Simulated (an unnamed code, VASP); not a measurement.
## Si in VASP and in the unnamed code

```
Si
1.0
     4.02919    0.00000    0.00000
    -2.01460    3.48938    0.00000
     0.00000    0.00000    5.59856
Si
4
Cartesian
  0.0000 2.3263 0.2461
  2.0146 1.1631 3.0454
  0.0000 2.3263 2.5532
  2.0146 1.1631 5.3525
```

Alike in both runs: task single point; functional LDA; k mesh 12 × 12 × 6; occupations gaussian, width 0.03 eV; no spin polarisation.

|  | VASP | unnamed code |
| --- | --- | --- |
| version | VASP 6.6.1 | unnamed code |
| potentials or method | VASP PAW LDA potentials, release 64 (Si), cutoff 520 eV | scalar-relativistic, plane waves, PAW |
| valence electrons in the cell | 16 | 16 |

The unnamed code gave:

```
gap on the k mesh at the Fermi level (eV)                     : none
pressure (GPa)                                                : -0.3
traceless stress, the component that is largest in VASP (GPa) : 15.74
rms of the force components (eV/Å)                            : 0.190
```

Problem. What did VASP give for the same quantities?

Solution. gap on the k mesh at the Fermi level (eV): none; pressure (GPa): -0.3; traceless stress, the component that is largest in VASP (GPa): 15.82; rms of the force components (eV/Å): 0.187.

LDA's correlation is that of Perdew and Zunger in VASP and of Perdew and Wang (1992) in the unnamed code. Atom by atom the forces differ by 0.003 eV/Å (rms over components). A gap of «none» marks a metal or a gap that the smearing closes.

Time and hardware:

|  | VASP | unnamed code |
| --- | --- | --- |
| wall time | not given | 3.7 s |
| run on | 1 core | 2 threads |
| processor | Intel Xeon Platinum 8259CL (Skylake/Cascade Lake) | Arm Neoverse N1 |
| launch command | `mpirun -np 1 vasp_std > vasp.out` | `dft run input.yaml --threads 2 --pin off --max-ram 4096MiB --backend cpu --events-out ev --progress --plain --runs-dir out` |

Each run was timed once on a host shared with other jobs, which can slow it. A time includes anything else that the run computed. The unnamed code was a development build. These times show the scale of the cost.
